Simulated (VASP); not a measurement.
Set up this calculation in VASP 6.6.1, as the native input.

```
Task                   : electric field gradients
Functional             : PBE
Potentials or basis    : VASP PAW PBE potentials, release 64 (Tc_pv)
Cutoff                 : 520 eV
k mesh                 : 17 × 17 × 9
Occupations            : fermi-dirac, width 0.08 eV
Spin                   : no spin polarisation
Dipole correction      : no
Further INCAR settings : ALGO = Normal; EDIFF = 1e-08; NBANDS = 20
```

The structure of Tc lies in POSCAR:

```
Tc
1.0
    2.7400001704      0.0000000000      0.0000000000
   -1.3700000852      2.3729097540      0.0000000000
    0.0000000000      0.0000000000      4.3980000000
Tc
2
Direct
    0.3333333333      0.6666666667      0.2500000000
    0.6666666667      0.3333333333      0.7500000000
```

These files were run (other wordings do the same):

INCAR

```
SYSTEM = Tc
PREC     = Accurate       ! precision mode
ENCUT    = 520            ! plane-wave cutoff, eV
EDIFF    = 1E-8           ! SCF threshold, eV
ISMEAR   = -1             ! smearing method
SIGMA    = 0.08           ! smearing width, eV
LREAL    = .FALSE.        ! projectors in reciprocal space
LASPH    = .TRUE.         ! aspherical terms in the spheres
NELM     = 80             ! most SCF steps
ALGO     = Normal         ! electronic algorithm
ISIF     = 2              ! what is computed and relaxed
LWAVE    = .FALSE.        ! write WAVECAR
LCHARG   = .FALSE.        ! write CHGCAR
GGA      = PE             ! functional
LEFG     = .TRUE.       
NBANDS   = 20             ! bands
```

KPOINTS

```
Automatic mesh
0
G
  17 17 9
  0 0 0
```

Potentials or basis: VASP PAW PBE potentials, release 64 (Tc_pv).

Command:

```bash
$ cat potpaw_PBE.64/Tc_pv/POTCAR > POTCAR
$ mpirun -np 1 vasp_std > vasp.out
```

Results of the run:

The pressure is 2.5 GPa and the band gap on the k mesh is zero (bands 13 and 14 overlap by 3.04 eV). The largest electric field gradient by atom is Tc -16.1 V/Å².

Caveat: without QUAD_EFG the Cq values of the log hold for a quadrupole moment of 1 mb, not for the nuclei.

It took 30 s on 1 thread of Intel(R) Xeon(R) 6975P-C (Granite Rapids), on a shared host, peak memory 0.18 GiB.
